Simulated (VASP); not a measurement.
# SrTaSi5Ge (C2/c) in VASP: single point with r2SCAN

Aim: the single point of SrTaSi5Ge with r2SCAN.

All numbers are computed with VASP 6.6.1; they aren't measurements. Logs are shortened: lines on timing, memory, paths and dates and some standing lists are left out, and cuts for length are marked.

**1. The cell of the first run**

It takes space group C2/c (No. 15, monoclinic). Conventional cell: a = 7.750 Å, b = 10.096 Å, c = 8.379 Å, α = 90.00°, β = 114.85°, γ = 90.00°. Within 2.6 Å of Ge (site symmetry 2) lie 4 Si at 1.97 to 1.98 Å. Within 2.6 Å of Si (site symmetry 1) lie 1 Ge at 1.98 Å and 1 Ta at 2.27 Å. Si (site symmetry 2) has 2 Ta at 2.19 Å and 1 Sr at 2.68 Å within 2.9 Å. Si (site symmetry 1) has 1 Ge at 1.97 Å and 1 Ta at 2.24 Å within 2.6 Å. Within 3.6 Å of Sr (site symmetry 2) lie 7 Si at 2.68 to 3.08 Å and 1 Ge at 3.56 Å. Ta (site symmetry -1) has 6 Si at 2.19 to 2.27 Å within 2.9 Å.

**2. Single point, r2SCAN**

Contents of POSCAR:

```
SrTaSi5Ge
1.0
    3.8747780000      5.0478700000      0.0000000000
    3.8747780000     -5.0478700000      0.0000000000
    3.5211830000      0.0000000000     -7.6031140000
Ge Si Sr Ta
2 10 2 2
Direct
    0.3175000000      0.6825000000      0.7500000000
    0.6825000000      0.3175000000      0.2500000000
    0.3034000000      0.8930000000      0.8873000000
    0.1070000000      0.6966000000      0.6127000000
    0.6966000000      0.1070000000      0.1127000000
    0.8930000000      0.3034000000      0.3873000000
    0.0646000000      0.9354000000      0.2500000000
    0.9354000000      0.0646000000      0.7500000000
    0.6338000000      0.7566000000      0.5891000000
    0.2434000000      0.3662000000      0.9109000000
    0.3662000000      0.2434000000      0.4109000000
    0.7566000000      0.6338000000      0.0891000000
    0.3301000000      0.6699000000      0.2500000000
    0.6699000000      0.3301000000      0.7500000000
    0.0000000000      0.0000000000      0.0000000000
    0.0000000000      0.0000000000      0.5000000000
```

Contents of INCAR.step1:

```
SYSTEM = SrTaSi5Ge
ALGO     = Normal         ! electronic algorithm
EDIFF    = 1E-5           ! SCF threshold, eV
ENCUT    = 550            ! plane-wave cutoff, eV
GGA      = PE             ! functional
GGA_COMPAT= .FALSE.      
ISMEAR   = -1             ! smearing method
LASPH    = .TRUE.         ! aspherical terms in the spheres
LCHARG   = .FALSE.        ! write CHGCAR
LREAL    = .FALSE.        ! projectors in reciprocal space
LWAVE    = .TRUE.         ! write WAVECAR
NBANDS   = 69             ! bands
NELM     = 120            ! most SCF steps
PREC     = Accurate       ! precision mode
SIGMA    = 0.1            ! smearing width, eV
```

Contents of INCAR.step2:

```
SYSTEM = SrTaSi5Ge
ALGO     = Normal         ! electronic algorithm
EDIFF    = 1E-6           ! SCF threshold, eV
ENCUT    = 550            ! plane-wave cutoff, eV
GGA_COMPAT= .FALSE.      
ISIF     = 2              ! what is computed and relaxed
ISMEAR   = -1             ! smearing method
ISTART   = 1            
LASPH    = .TRUE.         ! aspherical terms in the spheres
LCHARG   = .FALSE.        ! write CHGCAR
LMIXTAU  = .TRUE.       
LREAL    = .FALSE.        ! projectors in reciprocal space
LWAVE    = .FALSE.        ! write WAVECAR
METAGGA  = R2SCAN         ! meta-GGA
NBANDS   = 69             ! bands
NELM     = 120            ! most SCF steps
PREC     = Accurate       ! precision mode
SIGMA    = 0.1            ! smearing width, eV
```

Contents of KPOINTS:

```
k-points
0
G
  5 5 4
  0 0 0
```

Potentials or basis: VASP PAW PBE potentials, release 64 (Ge_d, Si, Sr_sv, Ta_pv).

On the command line:

```bash
$ cat potpaw_PBE.64/Ge_d/POTCAR potpaw_PBE.64/Si/POTCAR potpaw_PBE.64/Sr_sv/POTCAR potpaw_PBE.64/Ta_pv/POTCAR > POTCAR
$ cp INCAR.step1 INCAR
$ mpirun -np 1 vasp_std > vasp.out
$ cp INCAR.step2 INCAR
$ mpirun -np 1 vasp_std > vasp.out
```

OUTCAR:

```text
SYSTEM = SrTaSi5Ge
   EDIFF = 1E-6
   ENCUT = 550
   ISIF = 2
   ISMEAR = -1
   ISTART = 1
   LASPH = .TRUE.
   LREAL = .FALSE.
   METAGGA = R2SCAN
   NELM = 120
   PREC = Accurate

 ion  position               nearest neighbor table
   1  0.318  0.682  0.750-   9 1.97  10 1.97   3 1.98   4 1.98  14 3.56
   2  0.682  0.318  0.250-  11 1.97  12 1.97   5 1.98   6 1.98  13 3.56
   3  0.303  0.893  0.887-   1 1.98  15 2.27  14 2.85  13 3.08   7 3.14
   4  0.107  0.697  0.613-   1 1.98  16 2.27  14 2.85  13 3.08   7 3.14
   5  0.697  0.107  0.113-   2 1.98  15 2.27  13 2.85  14 3.08   8 3.14
   6  0.893  0.303  0.387-   2 1.98  16 2.27  13 2.85  14 3.08   8 3.14
   7  0.065  0.935  0.250-  15 2.19  16 2.19  13 2.68  10 3.10   9 3.10   4 3.14   3 3.14
   8  0.935  0.065  0.750-  15 2.19  16 2.19  14 2.68  12 3.10  11 3.10   6 3.14   5 3.14
   9  0.634  0.757  0.589-   1 1.97  16 2.24  14 2.80  10 3.09   7 3.10  13 3.90
  10  0.243  0.366  0.911-   1 1.97  15 2.24  14 2.80   9 3.09   7 3.10  13 3.90
  11  0.366  0.243  0.411-   2 1.97  16 2.24  13 2.80  12 3.09   8 3.10  14 3.90
  12  0.757  0.634  0.089-   2 1.97  15 2.24  13 2.80  11 3.09   8 3.10  14 3.90
  13  0.330  0.670  0.250-   7 2.68  11 2.80  12 2.80   6 2.85   5 2.85   4 3.08   3 3.08   2 3.56
                             9 3.90  10 3.90  15 3.94  16 3.94  15 3.94  16 3.94  14 4.64  14 4.64
  14  0.670  0.330  0.750-   8 2.68   9 2.80  10 2.80   4 2.85   3 2.85   6 3.08   5 3.08   1 3.56
                            11 3.90  12 3.90  15 3.94  16 3.94  16 3.94  15 3.94  13 4.64  13 4.64
  15  0.000  0.000  0.000-   7 2.19   8 2.19  10 2.24  12 2.24   3 2.27   5 2.27  13 3.94  14 3.94
                            14 3.94  13 3.94
  16  0.000  0.000  0.500-   7 2.19   8 2.19   9 2.24  11 2.24   4 2.27   6 2.27  13 3.94  14 3.94
                            13 3.94  14 3.94

  LATTYP: Found a base centered monoclinic cell.
 ALAT       =     7.7495560000
 B/A-ratio  =     1.3027507640
 C/A-ratio  =     1.0812111540
 COS(beta)  =    -0.4202437452

  Lattice vectors:

 A1 = (  -3.8747780000,  -5.0478700000,   0.0000000000)
 A2 = (  -3.8747780000,   5.0478700000,   0.0000000000)
 A3 = (   3.5211830000,   0.0000000000,  -7.6031140000)

Analysis of symmetry for initial positions (statically):
=====================================================================
 Subroutine PRICEL returns:
 Original cell was already a primitive cell.

 Routine SETGRP: Setting up the symmetry group for a
 base centered monoclinic supercell.

 Subroutine GETGRP returns: Found  4 space group operations
 (whereof  2 operations were pure point group operations)
 out of a pool of  4 trial point group operations.

The static configuration has the point symmetry S_2 .
 The point group associated with its full space group is C_2h.

Analysis of symmetry for dynamics (positions and initial velocities):
=====================================================================
 Subroutine PRICEL returns:
 Original cell was already a primitive cell.

 Routine SETGRP: Setting up the symmetry group for a
 base centered monoclinic supercell.

 Subroutine GETGRP returns: Found  4 space group operations
 (whereof  2 operations were pure point group operations)
 out of a pool of  4 trial point group operations.

The dynamic configuration has the point symmetry S_2 .
 The point group associated with its full space group is C_2h.

 Subroutine INISYM returns: Found  4 space group operations
 (whereof  2 operations are pure point group operations),
 and found     1 'primitive' translations

----------------------------------------------------------------------------------------

                                     Primitive cell

  volume of cell :     297.4243

  direct lattice vectors                    reciprocal lattice vectors
     3.874778000  5.047870000  0.000000000     0.129039651  0.099051679  0.059761333
     3.874778000 -5.047870000  0.000000000     0.129039651 -0.099051679  0.059761333
     3.521183000  0.000000000 -7.603114000     0.000000000  0.000000000 -0.131525057

  length of vectors
     6.363560017  6.363560017  8.378906385     0.173302866  0.173302866  0.131525057

  position of ions in fractional coordinates (direct lattice)
     0.317500000  0.682500000  0.750000000
     0.682500000  0.317500000  0.250000000
     0.303400000  0.893000000  0.887300000
     0.107000000  0.696600000  0.612700000
     0.696600000  0.107000000  0.112700000
     0.893000000  0.303400000  0.387300000
[... 8 lines left out ...]
     0.000000000  0.000000000  0.000000000
     0.000000000  0.000000000  0.500000000

  ion indices of the primitive-cell ions
   primitive index   ion index
                 1           1
                 2           2
                 3           3
                 4           4
                 5           5
                 6           6
[... 8 lines left out ...]
                15          15
                16          16

----------------------------------------------------------------------------------------

 KPOINTS: k-points

Automatic generation of k-mesh.
 Grid dimensions read from file:
 generate k-points for:    5    5    4

 Generating k-lattice:

  Cartesian coordinates                     Fractional coordinates (reciprocal lattice)
     0.025807930  0.019810336  0.011952267     0.200000000  0.000000000 -0.000000000
     0.025807930 -0.019810336  0.011952267     0.000000000  0.200000000 -0.000000000
     0.000000000  0.000000000 -0.032881264     0.000000000  0.000000000  0.250000000

  Length of vectors
     0.034660573  0.034660573  0.032881264

  Shift w.r.t. Gamma in fractional coordinates (k-lattice)
     0.000000000  0.000000000  0.000000000

 Subroutine IBZKPT returns following result:
 ===========================================

 Found     33 irreducible k-points:

 Following reciprocal coordinates:
            Coordinates               Weight
  0.000000  0.000000  0.000000      1.000000
  0.200000  0.000000  0.000000      4.000000
  0.400000  0.000000  0.000000      4.000000
  0.200000  0.200000  0.000000      2.000000
  0.400000  0.200000  0.000000      4.000000
 -0.400000  0.200000 -0.000000      4.000000
[... 16 lines left out ...]
 -0.200000 -0.400000  0.250000      4.000000
 -0.200000 -0.200000  0.250000      2.000000
 [... further k-points ...]
   k-points           NKPTS =     33   k-points in BZ     NKDIM =     33   number of bands    NBANDS=     69
   number of dos      NEDOS =    301   number of ions     NIONS =     16
   total plane-waves  NPLWV = 160000
   dimension x,y,z NGX =    50 NGY =   50 NGZ =   64
   dimension x,y,z NGXF=   100 NGYF=  100 NGZF=  128
   ions per type =               2  10   2   2
   NGX,Y,Z   is equivalent  to a cutoff of  13.06, 13.06, 12.70 a.u.
   NGXF,Y,Z  is equivalent  to a cutoff of  26.12, 26.12, 25.40 a.u.
 SYSTEM =  SrTaSi5Ge
   PREC   = accura    normal or accurate (medium, high low for compatibility)
   ISTART =      1    job   : 0-new  1-cont  2-samecut
   ICHARG =      0    charge: 1-file 2-atom 10-const
   ISPIN  =      1    spin polarized calculation?
   LNONCOLLINEAR =      F non collinear calculations
   LSORBIT =      F    spin-orbit coupling
   LASPH  =      T    aspherical Exc in radial PAW
   ENCUT  =  550.0 eV  40.42 Ry    6.36 a.u.  12.17 12.17 16.02*2*pi/ulx,y,z
   NELM   =    120;   NELMIN=  2; NELMDL=  0     # of ELM steps
   EDIFF  = 0.1E-05   stopping-criterion for ELM
   LREAL  =      F    real-space projection
   EDIFFG = 0.1E-04   stopping-criterion for IOM
   NSW    =      0    number of steps for IOM
   IBRION =     -1    ionic relax: 0-MD 1-quasi-New 2-CG
   NFREE  =      0    steps in history (QN), initial steepest desc. (CG)
   ISIF   =      2    stress and relaxation
   ISYM   =      2    0-nonsym 1-usesym 2-fastsym
   POTIM  = 0.5000    time-step for ionic-motion
   TEBEG  =    0.0;   TEEND  =   0.0 temperature during run
   PSTRESS=    0.0 pullay stress
   NELECT =     110.0000    total number of electrons
   NUPDOWN=      -1.0000    fix difference up-down
   EMIN   =  10.00;   EMAX   =-10.00  energy-range for DOS
   EFERMI =   0.00;   METHOD = LEGACY
   ISMEAR =    -1;   SIGMA  =   0.10  broadening in eV -4-tet -1-fermi 0-gaus
   EFERMI_NEDOS =   21; number of points for ismear=-14 and -15
   IALGO  =     38    algorithm
   IMIX   =      4    mixing-type and parameters
     AMIX     =   0.40;   BMIX     =  1.00
     AMIX_MAG =   1.60;   BMIX_MAG =  1.00
  volume/ion in A,a.u.               =      18.59       125.44
  Fermi-wavevector in a.u.,A,eV,Ry     =   1.175115  2.220645 18.788209  1.380894
  Thomas-Fermi vector in A             =   2.311501
   LORBIT       =      0    0 simple, 1 ext, 2 COOP (PROOUT), +10 PAW based schemes
   METAGGA = R2SCAN    functional components
   LHFCALC =     F    Hartree Fock is set to
   AEXX    =    0.0000 exact exchange contribution
   IVDW    =     0    specifies the selected vdW correction
   LEPSILON=     F    determine dielectric tensor
   LRPA    =     F    only Hartree local field effects (RPA)
 non-spin polarized calculation
  energy-cutoff  :      550.00
  volume of cell :      297.42
 maximum number of plane-waves:      8736
 NGX is ok and might be reduce to    50

 number of electron     110.0000001 magnetization

 Free energy of the ion-electron system (eV)
  ---------------------------------------------------
  ext. energy  EPLUGINS =         0.00000000
  ---------------------------------------------------
  free energy    TOTEN  =      -214.46372912 eV

  energy without entropy =     -214.21754058  energy(sigma->0) =     -214.34063485

 E-fermi :   6.4335     XC(G=0): -11.0055

 val. band max:        6.4183123954   @ k =   0.4000   0.2000   0.0000
 cond. band min:       6.4362966373   @ k =  -0.2000   0.2000   0.2500
 fundamental gap:      0.0179842420
 Fermi energy:         6.4335319770

 k-point     1 :       0.0000    0.0000    0.0000
  band No.  band energies     occupation
      1     -29.7285      2.00000
      2     -29.7257      2.00000
      3     -28.1696      2.00000
      4     -28.1456      2.00000
      5     -28.0661      2.00000
      6     -28.0549      2.00000
[... 59 lines left out ...]
     66       9.6929      0.00000
     67      10.0543      0.00000
[... 1608 lines left out ...]
     66       8.8985      0.00000
     67       9.7381      0.00000

 [... further k-points ...]

 [bands above 67 left out]

------------------------ aborting loop because EDIFF is reached ----------------------------------------

  FORCE on cell =-STRESS in cart. coord.  units (eV):
  Direction    XX          YY          ZZ          XY          YZ          ZX
  --------------------------------------------------------------------------------------
  -------------------------------------------------------------------------------------
  Total       78.0951704     95.9098082     90.9977116      0.0000000      0.0000000     -3.9338130
  in kB      420.6862080    516.6508163    490.1901363      0.0000000      0.0000000    -21.1908225
  external PRESSURE =     475.8423869 kB  Pullay stress =       0.0000000 kB

 VOLUME and BASIS-vectors are now :
 -----------------------------------------------------------------------------
  energy-cutoff  :      550.00
  volume of cell :      297.42
      direct lattice vectors                 reciprocal lattice vectors
     3.874778000  5.047870000  0.000000000     0.129039651  0.099051679  0.059761333
     3.874778000 -5.047870000  0.000000000     0.129039651 -0.099051679  0.059761333
     3.521183000  0.000000000 -7.603114000     0.000000000  0.000000000 -0.131525057

 POSITION                                       TOTAL-FORCE (eV/Angst)
 -----------------------------------------------------------------------------------
      6.51567     -1.84247     -5.70234        -0.000000     -0.451152      0.000000
      4.75507      1.84247     -1.90078        -0.000000      0.451152      0.000000
      7.76013     -2.97622     -6.74624         3.688502     -1.616692     -3.261021
      5.27120     -2.97622     -4.65843        -3.688502     -1.616692      3.261021
      3.51061      2.97622     -0.85687        -3.688502      1.616692      3.261021
      5.99954      2.97622     -2.94469         3.688502      1.616692     -3.261021
[... 8 lines left out ...]
      0.00000      0.00000      0.00000        -0.000000      0.000000      0.000000
      1.76059      0.00000     -3.80156        -0.000000      0.000000      0.000000
 -----------------------------------------------------------------------------------
    total drift:                                0.000000      0.000000     -0.000000

  FREE ENERGIE OF THE ION-ELECTRON SYSTEM (eV)
  ---------------------------------------------------
  free  energy   TOTEN  =      -214.4637291240 eV

  energy  without entropy=     -214.2175405812  energy(sigma->0) =     -214.34063485
```

It took 54 min on 1 thread of Oxide Virtual Turin-like, shared host; peak memory 0.83 GiB.

Results:

* Free energy: -214.4637 eV
* Pressure: 47.6 GPa
* Largest force: 5.485 eV/Å
* Band gap on the k mesh: zero (bands 55 and 56 overlap by 0.75 eV)

Forces on the atoms (eV/Å):
```
Ge   0.000 -0.451  0.000
Ge   0.000  0.451  0.000
Si   3.689 -1.617 -3.261
Si  -3.689 -1.617  3.261
Si  -3.689  1.617  3.261
Si   3.689  1.617 -3.261
Si   0.000 -0.174  0.000
Si   0.000  0.174  0.000
Si   1.306  2.301  4.805
Si  -1.306  2.301 -4.805
Si  -1.306 -2.301 -4.805
Si   1.306 -2.301  4.805
Sr   0.000  0.206  0.000
Sr   0.000 -0.206  0.000
Ta   0.000  0.000  0.000
Ta   0.000  0.000  0.000
```

Levels at points of the mesh, in eV from the Fermi level:
| k point | band 53 | band 54 | band 55 | band 56 | band 57 | band 58 |
| --- | --- | --- | --- | --- | --- | --- |
| (0.00, 0.00, 0.00) | -0.65 | -0.17 | -0.08 | 0.23 | 0.26 | 0.76 |
| (0.00, 0.00, 0.50) | -0.23 | -0.23 | 0.22 | 0.22 | 0.63 | 0.63 |

Caveat: the stress differs along the axes, from 42 to 52 GPa; the PAW data sets were made with another functional, which shifts forces and pressure a little; spin-orbit coupling is left out, which moves the levels of the heavy elements.
